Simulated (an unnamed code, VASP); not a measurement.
Two plane-wave programs on HfO2

```
CELL_PARAMETERS angstrom
5.21946 0.00000 0.00000
0.00000 5.00476 0.00000
0.00000 0.00000 5.03269
ATOMIC_POSITIONS crystal
Hf 0.03301 0.26787 0.24290
Hf 0.46699 0.26787 0.74290
Hf 0.53301 0.73213 0.24290
Hf 0.96699 0.73213 0.74290
O 0.36893 0.07290 0.37874
O 0.13107 0.07290 0.87874
O 0.73502 0.45874 0.49136
O 0.76498 0.45874 0.99136
O 0.26498 0.54126 0.99136
O 0.23502 0.54126 0.49136
O 0.86893 0.92710 0.37874
O 0.63107 0.92710 0.87874
```

Change from the starting cell: polar distortion scaled by 1.00.

Alike in both runs: task single point; functional PBEsol; k mesh 6 × 6 × 6; no spin polarisation.

|  | VASP | unnamed code |
| --- | --- | --- |
| version | VASP 6.6.1 | unnamed code |
| potentials or method | VASP PAW PBE potentials, release 64 (Hf_pv, O) | scalar-relativistic, plane waves, PAW |
| plane-wave cutoff (eV) | 520 | 420 |
| occupations | gaussian, width 0.01 eV | fixed |
| valence electrons in the cell | 88 | 152 |

|  | VASP | unnamed code | unnamed code less VASP |
| --- | --- | --- | --- |
| gap on the k mesh at the Fermi level (eV) | 4.33 | 4.37 | +0.042 |
| least direct gap on the mesh (eV) | 4.54 | 4.58 | +0.034 |
| pressure (GPa) | -1.9 | 1.4 | +3.29 |
| traceless stress, the component that is largest in VASP (GPa) | 0.21 | 0.17 | -0.039 |
| rms of the force components (eV/Å) | 0.028 | 0.000 | -0.0282 |

VASP's potentials were made for PBE, not for PBEsol, and the unnamed code warns of the same on its side. Atom by atom the forces differ by 0.028 eV/Å (rms over components). VASP's potentials hold 88 valence electrons a cell and the unnamed code's 152, so a difference there can come from the potentials and not from the codes.

Neither program's run includes spin-orbit coupling.

Time and hardware:

- unnamed code: 16 s of wall time on 8 threads of an Intel Xeon 6975P-C (Granite Rapids), started by `dft run input.yaml --threads 8 --pin off --max-ram 22528MiB --backend cpu --events-out ev --progress --plain --runs-dir out`.

Each time is that of a single run on a shared host, so it is rough. A time includes anything else that the run computed. The unnamed code was a development build. These times show the scale of the cost.
